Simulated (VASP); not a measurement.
# CdS (Fm-3m) in VASP: notebook

Runs on CdS. Level: LDA. Tasks: elastic constants.

Program: VASP 6.6.1. These are calculated values, not measurements. Logs are shortened: lines on timing, memory, paths and dates and some standing lists are left out, and cuts for length are marked.

**1. The cell of the first run**

The structure is cubic, space group Fm-3m (No. 225). The conventional cell has a = 5.270 Å, b = 5.270 Å, c = 5.270 Å, α = 90.00°, β = 90.00°, γ = 90.00°. Within 3.5 Å of Cd (site symmetry m-3m) lie 6 S at 2.63 Å. Within 3.5 Å of S (site symmetry m-3m) lie 6 Cd at 2.63 Å.

**2. Elastic constants, LDA**

The input, INCAR:

```
ALGO = Normal
EDIFF = 1E-8
ENCUT = 600
GGA = CA
IBRION = 6
ISIF = 3
ISMEAR = -1
LASPH = T
LCHARG = F
LREAL = F
LWAVE = F
NELM = 100
NFREE = 2
NSW = 1
POTIM = 0.015
PREC = Accurate
SIGMA = 0.08
```

The input, KPOINTS:

```
k-points
0
Gamma
  16 16 16
```

The input, POSCAR:

```
CdS
1.0
    0.0000000000      2.6349261399      2.6349261399
    2.6349261399      0.0000000000      2.6349261399
    2.6349261399      2.6349261399      0.0000000000
Cd S
1 1
Direct
    0.0000000000      0.0000000000      0.0000000000
    0.5000000000      0.5000000000      0.5000000000
```

Potentials or basis: VASP PAW LDA potentials, release 64 (Cd, S).

Launch:

```bash
$ cat potpaw_LDA.64/Cd/POTCAR potpaw_LDA.64/S/POTCAR > POTCAR
$ mpirun -np 1 vasp_std > vasp.out
```

OUTCAR:

```text
EDIFF = 1E-8
   ENCUT = 600
   GGA = CA
   IBRION = 6
   ISIF = 3
   ISMEAR = -1
   LASPH = T
   LREAL = F
   NELM = 100
   NFREE = 2
   NSW = 1
   POTIM = 0.015
   PREC = Accurate

 ion  position               nearest neighbor table
   1  0.000  0.000  0.000-   2 2.63   2 2.63   2 2.63   2 2.63   2 2.63   2 2.63
   2  0.500  0.500  0.500-   1 2.63   1 2.63   1 2.63   1 2.63   1 2.63   1 2.63

  LATTYP: Found a face centered cubic cell.
 ALAT       =     5.2698522798

  Lattice vectors:

 A1 = (   0.0000000000,   2.6349261399,   2.6349261399)
 A2 = (   2.6349261399,   0.0000000000,   2.6349261399)
 A3 = (   2.6349261399,   2.6349261399,   0.0000000000)

Analysis of symmetry for initial positions (statically):
=====================================================================
 Subroutine PRICEL returns:
 Original cell was already a primitive cell.

 Routine SETGRP: Setting up the symmetry group for a
 face centered cubic supercell.

 Subroutine GETGRP returns: Found 48 space group operations
 (whereof 48 operations were pure point group operations)
 out of a pool of 48 trial point group operations.

The static configuration has the point symmetry O_h .

Analysis of symmetry for dynamics (positions and initial velocities):
=====================================================================
 Subroutine PRICEL returns:
 Original cell was already a primitive cell.

 Routine SETGRP: Setting up the symmetry group for a
 face centered cubic supercell.

 Subroutine GETGRP returns: Found 48 space group operations
 (whereof 48 operations were pure point group operations)
 out of a pool of 48 trial point group operations.

The dynamic configuration has the point symmetry O_h .

 Subroutine INISYM returns: Found 48 space group operations
 (whereof 48 operations are pure point group operations),
 and found     1 'primitive' translations

----------------------------------------------------------------------------------------

                                     Primitive cell

  volume of cell :      36.5877

  direct lattice vectors                    reciprocal lattice vectors
     0.000000000  2.634926140  2.634926140    -0.189758640  0.189758640  0.189758640
     2.634926140  0.000000000  2.634926140     0.189758640 -0.189758640  0.189758640
     2.634926140  2.634926140  0.000000000     0.189758640  0.189758640 -0.189758640

  length of vectors
     3.726348283  3.726348283  3.726348283     0.328671605  0.328671605  0.328671605

  position of ions in fractional coordinates (direct lattice)
     0.000000000  0.000000000  0.000000000
     0.500000000  0.500000000  0.500000000

  ion indices of the primitive-cell ions
   primitive index   ion index
                 1           1
                 2           2

----------------------------------------------------------------------------------------

 KPOINTS: k-points

Automatic generation of k-mesh.
 Grid dimensions read from file:
 generate k-points for:   16   16   16

 Generating k-lattice:
[... 112 lines left out ...]

------------------------ aborting loop because EDIFF is reached ----------------------------------------

  FORCE on cell =-STRESS in cart. coord.  units (eV):
  Direction    XX          YY          ZZ          XY          YZ          ZX
  --------------------------------------------------------------------------------------
  -------------------------------------------------------------------------------------
  Total        1.1078204      1.1078204      1.1078204     -0.0000000     -0.0000000      0.0000000
  in kB       48.5114890     48.5114890     48.5114890     -0.0000000     -0.0000000      0.0000000
  external PRESSURE =      48.5114890 kB  Pullay stress =       0.0000000 kB
[... 89 lines left out ...]
  FREE ENERGIE OF THE ION-ELECTRON SYSTEM (eV)
  ---------------------------------------------------
  free  energy   TOTEN  =        -7.2191877217 eV

  energy  without entropy=       -7.2158269077  energy(sigma->0) =       -7.21750731

[... ionic steps 4 to 14 ...]

--------------------------------------- Ionic step       15  -------------------------------------------

 number of electron      18.0000001 magnetization

------------------------ aborting loop because EDIFF is reached ----------------------------------------
[... 67 lines left out ...]
--------------------------------------- Ionic step       17  -------------------------------------------

 number of electron      18.0000004 magnetization

 Free energy of the ion-electron system (eV)
  ---------------------------------------------------
  ext. energy  EPLUGINS =         0.00000000
  ---------------------------------------------------
  free energy    TOTEN  =        -7.24097631 eV

  energy without entropy =       -7.23762539  energy(sigma->0) =       -7.23930085

 E-fermi :   4.1664     XC(G=0): -11.3061

 val. band max:        4.1493362467   @ k =   0.0000   0.4375   0.4375
 cond. band min:       4.2293291787   @ k =   0.5000   0.4375   0.0000
 fundamental gap:      0.0799929320
 Fermi energy:         4.1663987759

 k-point     1 :       0.0000    0.0000    0.0000
  band No.  band energies     occupation
      1      -9.7008      2.00000
      2      -4.0092      2.00000
      3      -4.0084      2.00000
      4      -4.0033      2.00000
      5      -4.0033      2.00000
      6      -4.0030      2.00000
      7       2.9441      2.00000
      8       2.9441      2.00000
      9       2.9442      2.00000
     10       5.2039      0.00000
     11      13.1493      0.00000
     12      13.1493      0.00000
     13      13.1498      0.00000
[... 354 lines left out ...]
  band No.  band energies     occupation
      1      -9.5894      2.00000
      2      -4.0668      2.00000
      3      -4.0413      2.00000
      4      -4.0189      2.00000
      5      -3.9861      2.00000
      6      -3.9662      2.00000
      7       2.1421      2.00000
      8       2.8383      2.00000
      9       3.1284      2.00000
     10       6.0859      0.00000
     11      12.2389      0.00000
     12      12.7605      0.00000
     13      13.2443      0.00000

 [... further k-points ...]

------------------------ aborting loop because EDIFF is reached ----------------------------------------

  FORCE on cell =-STRESS in cart. coord.  units (eV):
  Direction    XX          YY          ZZ          XY          YZ          ZX
  --------------------------------------------------------------------------------------
  -------------------------------------------------------------------------------------
  Total        1.1155700      1.1074642      1.1074642      0.0000000      0.0000000      0.0000000
  in kB       48.8508430     48.4958897     48.4958897      0.0000000      0.0000000      0.0000000
  external PRESSURE =      48.6142075 kB  Pullay stress =       0.0000000 kB
[... 17 lines left out ...]
  FREE ENERGIE OF THE ION-ELECTRON SYSTEM (eV)
  ---------------------------------------------------
  free  energy   TOTEN  =        -7.2409763065 eV

  energy  without entropy=       -7.2376253898  energy(sigma->0) =       -7.23930085

 INTERNAL STRAIN TENSORS FROM STRAINED CELLS
 ============================================

 INTERNAL STRAIN TENSOR FOR ION    1 for displacements in x,y,z  (eV/Angst):
          X           Y           Z          XY          YZ          ZX
  --------------------------------------------------------------------------------
  x     0.00000     0.00000    -0.00000     0.00000     0.00000     0.00000
  y    -0.00000    -0.00000     0.00000     0.00000    -0.00000    -0.00000
  z    -0.00000    -0.00000     0.00000    -0.00000     0.00000    -0.00000

 INTERNAL STRAIN TENSORS FROM DISPLACED ATOMS
 ============================================

 INTERNAL STRAIN TENSOR FOR ION    1 for displacements in x,y,z  (eV/Angst):
          X           Y           Z          XY          YZ          ZX
  --------------------------------------------------------------------------------
  x     0.00000     0.00000     0.00000     0.00000     0.00000     0.00000
  y     0.00000     0.00000     0.00000     0.00000     0.00000     0.00000
  z     0.00000     0.00000     0.00000     0.00000     0.00000     0.00000

 INTERNAL STRAIN TENSOR FOR ION    2 for displacements in x,y,z  (eV/Angst):
          X           Y           Z          XY          YZ          ZX
  --------------------------------------------------------------------------------
  x     0.00000     0.00000     0.00000     0.00000     0.00000     0.00000
  y     0.00000     0.00000     0.00000     0.00000     0.00000     0.00000
  z     0.00000     0.00000     0.00000     0.00000     0.00000     0.00000

 Eigenvectors and eigenvalues of the dynamical matrix
 ----------------------------------------------------

   1 f  =    5.468206 THz    34.357752 2PiTHz  182.399720 cm-1    22.614673 meV
             X         Y         Z           dx          dy          dz
      0.000000  0.000000  0.000000     0.000000    0.472049    0.000000
      2.634926  2.634926  2.634926     0.000000   -0.881573    0.000000
[... 21 lines left out ...]
   6 f/i=    0.005815 THz     0.036539 2PiTHz    0.193981 cm-1     0.024051 meV
             X         Y         Z           dx          dy          dz
      0.000000  0.000000  0.000000     0.000000   -0.881573    0.000000
      2.634926  2.634926  2.634926     0.000000   -0.472049    0.000000

--------------------------------------------------------------------------------------------------------

 ELASTIC MODULI CONTR FROM IONIC RELAXATION (kBar)
 Direction    XX          YY          ZZ          XY          YZ          ZX
 --------------------------------------------------------------------------------
 XX           0.0000      0.0000      0.0000      0.0000      0.0000      0.0000
 YY           0.0000      0.0000      0.0000      0.0000      0.0000      0.0000
 ZZ           0.0000      0.0000      0.0000      0.0000      0.0000      0.0000
 XY           0.0000      0.0000      0.0000      0.0000      0.0000      0.0000
 YZ           0.0000      0.0000      0.0000      0.0000      0.0000      0.0000
 ZX           0.0000      0.0000      0.0000      0.0000      0.0000      0.0000
 --------------------------------------------------------------------------------

 TOTAL ELASTIC MODULI (kBar)
 Direction    XX          YY          ZZ          XY          YZ          ZX
 --------------------------------------------------------------------------------
 XX        1979.3110    662.8367    662.8367      0.0000     -0.0000      0.0000
 YY         662.8367   1979.3110    662.8367     -0.0000      0.0000      0.0000
 ZZ         662.8367    662.8367   1979.3110     -0.0000      0.0000      0.0000
 XY           0.0000     -0.0000     -0.0000    357.1852      0.0000      0.0000
 YZ          -0.0000      0.0000      0.0000      0.0000    357.1852      0.0000
 ZX           0.0000      0.0000      0.0000      0.0000      0.0000    357.1852
 --------------------------------------------------------------------------------
```

Run time: 43 min. Hardware: 1 thread of Oxide Virtual Turin-like, shared host; peak memory 1 GiB.

Results:

* Elastic constants C11, C12, C44: 203, 71, 36 GPa
* Voigt bulk modulus: 115 GPa
* Highest phonon frequency at Γ, LO-TO splitting left out: 182 cm⁻¹

Phonon frequencies in cm⁻¹ (negative: imaginary):
```csv
q point,frequencies
"(0.000, 0.000, 0.000)",0 0 0 182 182 182
```

Elastic tensor in Voigt notation (GPa, in the Cartesian axes of the cell as first typed):
```
203  71  71   0   0   0
 71 203  71   0   0   0
 71  71 203   0   0   0
  0   0   0  36   0   0
  0   0   0   0  36   0
  0   0   0   0   0  36
```

Clamped-ion elastic tensor (GPa):
```
203  71  71   0   0   0
 71 203  71   0   0   0
 71  71 203   0   0   0
  0   0   0  36   0   0
  0   0   0   0  36   0
  0   0   0   0   0  36
```

Pressure term: the cell is under a pressure of 4.9 GPa, the mean of the first three numbers on the first "in kB" line of OUTCAR. With IBRION = 6, VASP's tables follow a convention in which the nine constants of the upper-left block (C11, C12, …, C33) lack the cell's pressure, while stability, moduli and sound speeds follow from the slopes of stress against strain, which include it. So 4.9 GPa was added to those nine, and the others, such as C44, are unchanged. That makes C11 203 GPa in place of 198, and the Voigt bulk modulus 115 GPa in place of 110. The table in the OUTCAR excerpt is as VASP printed it.

Caveat: the cell is under stress, which shifts elastic constants.

**3. Elastic constants, LDA**

This run uses another cell than the first one, of 19.03 Å³/atom.

The input, INCAR:

```
SYSTEM = CdS
PREC = Accurate ; ENCUT = 600
EDIFF = 1E-8 ; ISMEAR = -1
SIGMA = 0.08 ; LREAL = .False.
LASPH = .True. ; NELM = 100
ALGO = Normal ; ISIF = 3
LWAVE = .False. ; LCHARG = .False.
IBRION = 6 ; NFREE = 2
POTIM = 0.015 ; NSW = 1
```

The input, KPOINTS:

```
Automatic mesh
0
Gamma
  16 16 16
  0 0 0
```

The input, POSCAR:

```
CdS
1.0
    0.0000000000      2.6697583852      2.6697583852
    2.6697583852      0.0000000000      2.6697583852
    2.6697583852      2.6697583852      0.0000000000
Cd S
1 1
Direct
    0.0000000000      0.0000000000      0.0000000000
    0.5000000000      0.5000000000      0.5000000000
```

Potentials or basis: VASP PAW LDA potentials, release 64 (Cd, S).

Launch:

```bash
$ cat potpaw_LDA.64/Cd/POTCAR potpaw_LDA.64/S/POTCAR > POTCAR
$ mpirun -np 1 vasp_std > vasp.out
```

It took 59 min on 1 thread of Oxide Virtual Turin-like, shared host; peak memory 1.1 GiB.

The run converged. Its results:

```
Elastic constants C11, C12, C44                         : 166, 61, 36 GPa
Voigt bulk modulus                                      : 96 GPa
Highest phonon frequency at Γ, LO-TO splitting left out : 158 cm⁻¹
```

Phonon frequencies in cm⁻¹ (negative: imaginary):
| q point | frequencies |
| --- | --- |
| (0.000, 0.000, 0.000) | 0 0 0 158 158 158 |

Elastic tensor in Voigt notation (GPa, in the Cartesian axes of the cell as first typed):
```
166  61  61   0   0   0
 61 166  61   0   0   0
 61  61 166   0   0   0
  0   0   0  36   0   0
  0   0   0   0  36   0
  0   0   0   0   0  36
```

Clamped-ion elastic tensor (GPa):
```
166  61  61   0   0   0
 61 166  61   0   0   0
 61  61 166   0   0   0
  0   0   0  36   0   0
  0   0   0   0  36   0
  0   0   0   0   0  36
```

Pressure term: here the cell is under a pressure of 0.71 GPa, so 0.71 GPa was added to the nine constants of the upper-left block (C11, C12, …, C33). That makes C11 166 GPa in place of 165, and the Voigt bulk modulus 96 GPa in place of 95.
